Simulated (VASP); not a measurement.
# Nb2SnAs4 (P-42m) in VASP: notebook

Aim: see how the results for Nb2SnAs4 move with the level of theory and the settings. Levels: PBEsol, r2SCAN+rVV10. Tasks: single point, relaxation of cell and atoms.

All numbers are computed with VASP 6.6.1; they aren't measurements. Logs are shortened: lines on timing, memory, paths and dates and some standing lists are left out, and cuts for length are marked.

### 1 The cell of the first run

The structure is tetragonal, space group P-42m (No. 111). Conventional cell: a = 5.616 Å, b = 5.616 Å, c = 5.221 Å, α = 90.00°, β = 90.00°, γ = 90.00°. Within 3.4 Å of Nb (site symmetry 222) lie 4 As at 2.55 Å and 2 Sn at 2.81 Å. Within 3.7 Å of Sn (site symmetry -42m) lie 4 As at 2.80 Å and 4 Nb at 2.81 Å. Within 3.4 Å of As (site symmetry m) lie 2 Nb at 2.55 Å and 1 Sn at 2.80 Å and 3 As at 3.14 to 3.31 Å.

### 2 Single point, PBEsol

Contents of INCAR:

```
SYSTEM = Nb2SnAs4
  PREC = Accurate
  ENCUT = 520
  EDIFF = 1E-7
  ISMEAR = -1
  SIGMA = 0.03
  LREAL = .False.
  LASPH = .True.
  NELM = 60
  ALGO = Normal
  ISIF = 2
  LWAVE = .False.
  LCHARG = .False.
  GGA = PS
  NBANDS = 39
```

Contents of KPOINTS:

```
Automatic mesh
0
Gamma
  4 4 4
  0 0 0
```

Contents of POSCAR:

```
Nb2SnAs4
1.0
    5.6162424694      0.0000000000      0.0000000000
    0.0000000000      5.6162424694      0.0000000000
    0.0000000000      0.0000000000      5.2214033645
Nb Sn As
2 1 4
Direct
    0.0000000000      0.5000000000      0.0000000000
    0.5000000000      0.0000000000      0.0000000000
    0.0000000000      0.0000000000      0.0000000000
    0.2915770527      0.7084229473      0.2999724614
    0.7084229473      0.7084229473      0.7000275386
    0.2915770527      0.2915770527      0.7000275386
    0.7084229473      0.2915770527      0.2999724614
```

Potentials or basis: VASP PAW PBE potentials, release 64 (Nb_sv, Sn_d, As).

Command:

```sh
> cat potpaw_PBE.64/Nb_sv/POTCAR potpaw_PBE.64/Sn_d/POTCAR potpaw_PBE.64/As/POTCAR > POTCAR
> mpirun -np 1 vasp_std > vasp.out
```

OUTCAR:

```text
SYSTEM = Nb2SnAs4
   PREC = Accurate
   ENCUT = 520
   EDIFF = 1E-7
   ISMEAR = -1
   LREAL = .False.
   LASPH = .True.
   NELM = 60
   ISIF = 2
   GGA = PS

 ion  position               nearest neighbor table
   1  0.000  0.500  0.000-   4 2.55   5 2.55   6 2.55   7 2.55   3 2.81   3 2.81
   2  0.500  0.000  0.000-   4 2.55   5 2.55   6 2.55   7 2.55   3 2.81   3 2.81
   3  0.000  0.000  0.000-   4 2.80   5 2.80   6 2.80   7 2.80   1 2.81   2 2.81   1 2.81   2 2.81

   4  0.292  0.708  0.300-   1 2.55   2 2.55   3 2.80
   5  0.708  0.708  0.700-   1 2.55   2 2.55   3 2.80
   6  0.292  0.292  0.700-   1 2.55   2 2.55   3 2.80
   7  0.708  0.292  0.300-   1 2.55   2 2.55   3 2.80

  LATTYP: Found a simple tetragonal cell.
 ALAT       =     5.6162424694
 C/A-ratio  =     0.9296969269

  Lattice vectors:

 A1 = (   5.6162424694,   0.0000000000,   0.0000000000)
 A2 = (   0.0000000000,   5.6162424694,   0.0000000000)
 A3 = (   0.0000000000,   0.0000000000,   5.2214033645)

Analysis of symmetry for initial positions (statically):
=====================================================================
 Subroutine PRICEL returns:
 Original cell was already a primitive cell.

 Routine SETGRP: Setting up the symmetry group for a
 simple tetragonal supercell.

 Subroutine GETGRP returns: Found  8 space group operations
 (whereof  8 operations were pure point group operations)
 out of a pool of 16 trial point group operations.

The static configuration has the point symmetry D_2d.

Analysis of symmetry for dynamics (positions and initial velocities):
=====================================================================
 Subroutine PRICEL returns:
 Original cell was already a primitive cell.

 Routine SETGRP: Setting up the symmetry group for a
 simple tetragonal supercell.

 Subroutine GETGRP returns: Found  8 space group operations
 (whereof  8 operations were pure point group operations)
 out of a pool of 16 trial point group operations.

The dynamic configuration has the point symmetry D_2d.

 Subroutine INISYM returns: Found  8 space group operations
 (whereof  8 operations are pure point group operations),
 and found     1 'primitive' translations

----------------------------------------------------------------------------------------

                                     Primitive cell

  volume of cell :     164.6944

  direct lattice vectors                    reciprocal lattice vectors
     5.616242469  0.000000000  0.000000000     0.178054991  0.000000000  0.000000000
     0.000000000  5.616242469  0.000000000     0.000000000  0.178054991  0.000000000
     0.000000000  0.000000000  5.221403365     0.000000000  0.000000000  0.191519392

  length of vectors
     5.616242469  5.616242469  5.221403365     0.178054991  0.178054991  0.191519392

  position of ions in fractional coordinates (direct lattice)
     0.000000000  0.500000000  0.000000000
     0.500000000  0.000000000  0.000000000
     0.000000000  0.000000000  0.000000000
     0.291577053  0.708422947  0.299972461
     0.708422947  0.708422947  0.700027539
     0.291577053  0.291577053  0.700027539
     0.708422947  0.291577053  0.299972461

  ion indices of the primitive-cell ions
   primitive index   ion index
                 1           1
                 2           2
                 3           3
                 4           4
                 5           5
                 6           6
                 7           7

----------------------------------------------------------------------------------------

 KPOINTS: Automatic mesh

Automatic generation of k-mesh.
 Grid dimensions read from file:
 generate k-points for:    4    4    4

 Generating k-lattice:

  Cartesian coordinates                     Fractional coordinates (reciprocal lattice)
     0.044513748  0.000000000  0.000000000     0.250000000  0.000000000  0.000000000
     0.000000000  0.044513748  0.000000000     0.000000000  0.250000000  0.000000000
     0.000000000  0.000000000  0.047879848     0.000000000  0.000000000  0.250000000

  Length of vectors
     0.044513748  0.044513748  0.047879848

  Shift w.r.t. Gamma in fractional coordinates (k-lattice)
     0.000000000  0.000000000  0.000000000

 Subroutine IBZKPT returns following result:
 ===========================================

 Found     18 irreducible k-points:

 Following reciprocal coordinates:
            Coordinates               Weight
  0.000000  0.000000  0.000000      1.000000
  0.250000  0.000000  0.000000      4.000000
  0.500000  0.000000  0.000000      2.000000
  0.250000  0.250000  0.000000      4.000000
  0.500000  0.250000  0.000000      4.000000
  0.500000  0.500000  0.000000      1.000000
[... 10 lines left out ...]
  0.500000  0.250000  0.500000      4.000000
  0.500000  0.500000  0.500000      1.000000
   k-points           NKPTS =     18   k-points in BZ     NKDIM =     18   number of bands    NBANDS=     39
   number of dos      NEDOS =    301   number of ions     NIONS =      7
   total plane-waves  NPLWV =  70560
   dimension x,y,z NGX =    42 NGY =   42 NGZ =   40
   dimension x,y,z NGXF=    84 NGYF=   84 NGZF=   80
   ions per type =               2   1   4
   NGX,Y,Z   is equivalent  to a cutoff of  12.43, 12.43, 12.74 a.u.
   NGXF,Y,Z  is equivalent  to a cutoff of  24.86, 24.86, 25.47 a.u.
 SYSTEM =  Nb2SnAs4
   PREC   = accura    normal or accurate (medium, high low for compatibility)
   ISTART =      0    job   : 0-new  1-cont  2-samecut
   ICHARG =      2    charge: 1-file 2-atom 10-const
   ISPIN  =      1    spin polarized calculation?
   LNONCOLLINEAR =      F non collinear calculations
   LSORBIT =      F    spin-orbit coupling
   LASPH  =      T    aspherical Exc in radial PAW
   ENCUT  =  520.0 eV  38.22 Ry    6.18 a.u.  10.44 10.44  9.71*2*pi/ulx,y,z
   NELM   =     60;   NELMIN=  2; NELMDL= -5     # of ELM steps
   EDIFF  = 0.1E-06   stopping-criterion for ELM
   LREAL  =      F    real-space projection
   EDIFFG = 0.1E-05   stopping-criterion for IOM
   NSW    =      0    number of steps for IOM
   IBRION =     -1    ionic relax: 0-MD 1-quasi-New 2-CG
   NFREE  =      0    steps in history (QN), initial steepest desc. (CG)
   ISIF   =      2    stress and relaxation
   ISYM   =      2    0-nonsym 1-usesym 2-fastsym
   POTIM  = 0.5000    time-step for ionic-motion
   TEBEG  =    0.0;   TEEND  =   0.0 temperature during run
   PSTRESS=    0.0 pullay stress
   NELECT =      60.0000    total number of electrons
   NUPDOWN=      -1.0000    fix difference up-down
   EMIN   =  10.00;   EMAX   =-10.00  energy-range for DOS
   EFERMI =   0.00;   METHOD = LEGACY
   ISMEAR =    -1;   SIGMA  =   0.03  broadening in eV -4-tet -1-fermi 0-gaus
   EFERMI_NEDOS =   21; number of points for ismear=-14 and -15
   IALGO  =     38    algorithm
   IMIX   =      4    mixing-type and parameters
     AMIX     =   0.40;   BMIX     =  1.00
     AMIX_MAG =   1.60;   BMIX_MAG =  1.00
  volume/ion in A,a.u.               =      23.53       158.77
  Fermi-wavevector in a.u.,A,eV,Ry     =   1.169227  2.209519 18.600421  1.367092
  Thomas-Fermi vector in A             =   2.305703
   LORBIT       =      0    0 simple, 1 ext, 2 COOP (PROOUT), +10 PAW based schemes
   GGA     = PS    functional components
   LHFCALC =     F    Hartree Fock is set to
   AEXX    =    0.0000 exact exchange contribution
   IVDW    =     0    specifies the selected vdW correction
   LEPSILON=     F    determine dielectric tensor
   LRPA    =     F    only Hartree local field effects (RPA)
 non-spin polarized calculation
  energy-cutoff  :      520.00
  volume of cell :      164.69
 maximum number of plane-waves:      4472
 NGX is ok and might be reduce to    42

 number of electron      60.0000003 magnetization

 Free energy of the ion-electron system (eV)
  ---------------------------------------------------
  ext. energy  EPLUGINS =         0.00000000
  ---------------------------------------------------
  free energy    TOTEN  =       -44.95379163 eV

  energy without entropy =      -44.94489156  energy(sigma->0) =      -44.94934160

 E-fermi :   5.7015     XC(G=0): -10.2240

 val. band max:        5.6768184741   @ k =   0.2500   0.0000   0.2500
 cond. band min:       5.7896480936   @ k =   0.0000   0.0000   0.0000
 fundamental gap:      0.1128296195
 Fermi energy:         5.7015469000

 k-point     1 :       0.0000    0.0000    0.0000
  band No.  band energies     occupation
      1     -49.2829      2.00000
      2     -49.2790      2.00000
      3     -25.4854      2.00000
      4     -25.4854      2.00000
      5     -25.4401      2.00000
      6     -25.4254      2.00000
[... 31 lines left out ...]
     38       8.0658      0.00000
     39      10.2006      0.00000

 k-point     2 :       0.2500    0.0000    0.0000
  band No.  band energies     occupation
      1     -49.2823      2.00000
      2     -49.2795      2.00000
      3     -25.4887      2.00000
      4     -25.4830      2.00000
      5     -25.4382      2.00000
      6     -25.4275      2.00000
[... 31 lines left out ...]
     38       8.5332      0.00000
     39       9.5792      0.00000

 k-point     3 :       0.5000    0.0000    0.0000
  band No.  band energies     occupation
      1     -49.2809      2.00000
      2     -49.2808      2.00000
      3     -25.4923      2.00000
      4     -25.4805      2.00000
      5     -25.4336      2.00000
      6     -25.4324      2.00000
[... 580 lines left out ...]
 k-point    17 :       0.5000    0.2500    0.5000
  band No.  band energies     occupation
      1     -49.2808      2.00000
      2     -49.2808      2.00000
      3     -25.5084      2.00000
      4     -25.4700      2.00000
      5     -25.4346      2.00000
      6     -25.4339      2.00000
[... 31 lines left out ...]
     38       8.7730      0.00000
     39       9.0941      0.00000

 k-point    18 :       0.5000    0.5000    0.5000
  band No.  band energies     occupation
      1     -49.2808      2.00000
      2     -49.2808      2.00000
      3     -25.5190      2.00000
      4     -25.4651      2.00000
      5     -25.4343      2.00000
      6     -25.4343      2.00000
[... 31 lines left out ...]
     38       8.9296      0.00000
     39       9.2216      0.00000

------------------------ aborting loop because EDIFF is reached ----------------------------------------

  FORCE on cell =-STRESS in cart. coord.  units (eV):
  Direction    XX          YY          ZZ          XY          YZ          ZX
  --------------------------------------------------------------------------------------
  -------------------------------------------------------------------------------------
  Total        0.0087059      0.0087059      0.0644965      0.0000000      0.0000000      0.0000000
  in kB        0.0846921      0.0846921      0.6274337      0.0000000      0.0000000      0.0000000
  external PRESSURE =       0.2656060 kB  Pullay stress =       0.0000000 kB

 VOLUME and BASIS-vectors are now :
 -----------------------------------------------------------------------------
  energy-cutoff  :      520.00
  volume of cell :      164.69
      direct lattice vectors                 reciprocal lattice vectors
     5.616242469  0.000000000  0.000000000     0.178054991  0.000000000  0.000000000
     0.000000000  5.616242469  0.000000000     0.000000000  0.178054991  0.000000000
     0.000000000  0.000000000  5.221403365     0.000000000  0.000000000  0.191519392

 POSITION                                       TOTAL-FORCE (eV/Angst)
 -----------------------------------------------------------------------------------
      0.00000      2.80812      0.00000         0.000000      0.000000      0.000000
      2.80812      0.00000      0.00000         0.000000      0.000000      0.000000
      0.00000      0.00000      0.00000         0.000000      0.000000      0.000000
      1.63757      3.97868      1.56628         0.005593     -0.005593      0.012326
      3.97868      3.97868      3.65513        -0.005593     -0.005593     -0.012326
      1.63757      1.63757      3.65513         0.005593      0.005593     -0.012326
      3.97868      1.63757      1.56628        -0.005593      0.005593      0.012326
 -----------------------------------------------------------------------------------
    total drift:                               -0.000000     -0.000000     -0.000000

  FREE ENERGIE OF THE ION-ELECTRON SYSTEM (eV)
  ---------------------------------------------------
  free  energy   TOTEN  =       -44.9537916348 eV

  energy  without entropy=      -44.9448915556  energy(sigma->0) =      -44.94934160
```

Run time: 77 s. Hardware: 1 thread of Intel Xeon 6975P-C (Granite Rapids), shared host; peak memory 0.3 GiB.

Results:

```
Free energy            : -44.9538 eV
Pressure               : 0.0 GPa
Largest force          : 0.015 eV/Å
Band gap on the k mesh : zero (bands 30 and 31 overlap by 0.80 eV)
```

Forces in eV/Å, atoms in the order of the input:
```
Nb   0.000  0.000  0.000
Nb   0.000  0.000  0.000
Sn   0.000  0.000  0.000
As   0.006 -0.006  0.012
As  -0.006 -0.006 -0.012
As   0.006  0.006 -0.012
As  -0.006  0.006  0.012
```

Levels at points of the mesh, in eV from the Fermi level:
| k point | band 26 | band 27 | band 28 | band 29 | band 30 | band 31 | band 32 | band 33 | band 34 | band 35 |
| --- | --- | --- | --- | --- | --- | --- | --- | --- | --- | --- |
| (0.00, 0.00, 0.00) | -1.45 | -1.44 | -1.12 | -1.12 | -0.78 | 0.09 | 0.09 | 0.37 | 0.63 | 1.22 |
| (0.50, 0.00, 0.00) | -1.80 | -1.47 | -1.47 | -1.07 | -0.73 | 0.35 | 1.22 | 1.40 | 1.84 | 1.91 |
| (0.50, 0.50, 0.00) | -1.80 | -1.74 | -1.51 | -1.51 | 0.69 | 0.69 | 1.44 | 1.50 | 1.50 | 1.60 |
| (0.00, 0.00, 0.50) | -1.98 | -1.98 | -0.32 | -0.32 | 0.10 | 0.10 | 0.40 | 0.66 | 1.15 | 1.25 |
| (0.50, 0.00, 0.50) | -1.61 | -1.14 | -1.02 | -0.70 | 0.41 | 0.47 | 0.50 | 1.34 | 1.59 | 1.63 |
| (0.50, 0.50, 0.50) | -1.57 | -1.37 | -1.37 | -0.48 | 0.35 | 0.60 | 0.60 | 1.82 | 1.82 | 2.21 |

Caveat: the PAW data sets were made with another functional, which shifts forces and pressure a little; spin-orbit coupling is left out, which moves the levels of the heavy elements.

### 3 Relaxation of cell and atoms, PBEsol

This run uses another cell than the first one, of 23.21 Å³/atom.

Contents of INCAR:

```
SYSTEM = Nb2SnAs4
ALGO = Normal ; EDIFF = 1E-6
EDIFFG = -0.01 ; ENCUT = 600
GGA = PS ; IBRION = 2
ISIF = 3 ; ISMEAR = -1
LASPH = .True. ; LCHARG = .False.
LREAL = .False. ; LWAVE = .False.
NELM = 60 ; NSW = 100
PREC = Accurate ; SIGMA = 0.03
```

Contents of KPOINTS:

```
k-points
0
Gamma
  4 4 4
  0 0 0
```

Contents of POSCAR:

```
Nb2SnAs4
1.0
    5.4332202200      0.0000000000      0.0000000000
    0.0000000000      5.4332202200      0.0000000000
    0.0000000000      0.0000000000      5.5033882600
Nb Sn As
2 1 4
Direct
    0.0000000000      0.5000000000      0.0000000000
    0.5000000000      0.0000000000      0.0000000000
    0.0000000000      0.0000000000      0.0000000000
    0.2381529400      0.7618470600      0.2351903800
    0.7618470600      0.7618470600      0.7648096200
    0.2381529400      0.2381529400      0.7648096200
    0.7618470600      0.2381529400      0.2351903800
```

Potentials or basis: VASP PAW PBE potentials, release 64 (Nb_sv, Sn_d, As).

Command:

```sh
> cat potpaw_PBE.64/Nb_sv/POTCAR potpaw_PBE.64/Sn_d/POTCAR potpaw_PBE.64/As/POTCAR > POTCAR
> mpirun -np 1 vasp_std > vasp.out
```

Wall time 49 min (1 thread of Intel Xeon 6975P-C (Granite Rapids), shared host); peak memory 0.42 GiB.

Results (log left out):

```yaml
Free_energy: -44.9538 eV
Relaxed_volume: 23.51 Å³/atom
Relaxed_cell: a = 5.610 Å, b = 5.610 Å, c = 5.228 Å, α = 90.00°, β = 90.00°, γ = 90.00°
Space_group_after_relaxing_to_0.1_Å: P-42m (No. 111)
Pressure_after_relaxing: 0.0 GPa
Largest_force_after_relaxing: 0.007 eV/Å
Band_gap_on_the_k_mesh: zero (bands 30 and 31 overlap by 0.81 eV)
```

Forces on the atoms (eV/Å):
```
Nb   0.000  0.000  0.000
Nb   0.000  0.000  0.000
Sn   0.000  0.000  0.000
As   0.005 -0.005 -0.002
As  -0.005 -0.005  0.002
As   0.005  0.005  0.002
As  -0.005  0.005 -0.002
```

Final structure:
```
Nb Sn As
1.0
     5.61024    0.00000    0.00000
     0.00000    5.61024    0.00000
     0.00000    0.00000    5.22820
Nb Sn As
2 1 4
Direct
  0.00000 0.50000 0.00000
  0.50000 0.00000 0.00000
  0.00000 0.00000 0.00000
  0.29168 0.70832 0.30053
  0.70832 0.70832 0.69947
  0.29168 0.29168 0.69947
  0.70832 0.29168 0.30053
```

Levels at points of the mesh, in eV from the Fermi level:
```csv
k point,band 28,band 29,band 30,band 31,band 32,band 33
"(0.00, 0.00, 0.00)",-1.12,-1.12,-0.76,0.10,0.10,0.38
"(0.50, 0.00, 0.00)",-1.46,-1.07,-0.72,0.35,1.22,1.40
"(0.50, 0.50, 0.00)",-1.50,-1.50,0.69,0.69,1.44,1.49
"(0.00, 0.00, 0.50)",-0.30,-0.30,0.09,0.09,0.41,0.65
"(0.50, 0.00, 0.50)",-1.00,-0.69,0.41,0.46,0.50,1.34
"(0.50, 0.50, 0.50)",-1.36,-0.49,0.34,0.61,0.61,1.82
```

Caveat: the PAW data sets were made with another functional, which shifts forces and pressure a little; spin-orbit coupling is left out, which moves the levels of the heavy elements.

(Part 1 of 2 ends here.)

The gap in the log of VASP goes by the Fermi energy; the results here count the filled bands.